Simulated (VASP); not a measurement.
Set up this calculation in VASP 6.6.1, as the native input.

| Quantity | Value |
| --- | --- |
| Task | single point |
| Functional | LDA |
| Potentials or basis | VASP PAW LDA potentials, release 64 (Pb_d, Te) |
| Cutoff | 400 eV |
| k mesh | 6 × 6 × 1 |
| Occupations | fermi-dirac, width 0.02 eV |
| Spin | no spin polarisation |
| Dipole correction | yes |
| Further INCAR settings | ALGO = Normal; EDIFF = 1e-06; NBANDS = 17; NELMDL = -8 |

The structure of TePb lies in POSCAR:

```
TePb
1.0
    4.1631904836      0.0000000000      0.0000000000
   -2.0815952418      3.6054287196      0.0000000000
    0.0000000000      0.0000000000     27.1581898913
Pb Te
1 1
Direct
    0.3333333333      0.6666666667      0.2707600963
    0.6666666667      0.3333333333      0.3331093098
```

These files were run (other wordings do the same):

INCAR

```
SYSTEM = TePb
PREC = Accurate ; ENCUT = 400
EDIFF = 1E-6 ; ISMEAR = -1
SIGMA = 0.02 ; LREAL = .False.
LASPH = .True. ; NELM = 120
ALGO = Normal ; ISIF = 2
LWAVE = .False. ; LCHARG = .False.
LDIPOL = .True. ; IDIPOL = 3
DIPOL = 0.5 0.5 0.302 ; GGA = CA
NBANDS = 17 ; GGA_COMPAT = .False.
NELMDL = -8
```

KPOINTS

```
Automatic mesh
0
Gamma
  6 6 1
  0 0 0
```

Potentials or basis: VASP PAW LDA potentials, release 64 (Pb_d, Te).

Run with:

```console
$ cat potpaw_LDA.64/Pb_d/POTCAR potpaw_LDA.64/Te/POTCAR > POTCAR
$ mpirun -np 1 vasp_std > vasp.out
```

Results of the run:

```json
{"Largest force": "0.048 eV/Å", "Band gap on the k mesh": "1.63 eV (least direct gap 1.67 eV)"}
```

Caveat: spin-orbit coupling is left out, which moves the levels of the heavy elements.

Run time: 55 s on 1 thread of Intel(R) Xeon(R) Processor (Emerald Rapids), with other jobs on the host, peak memory 0.29 GiB.
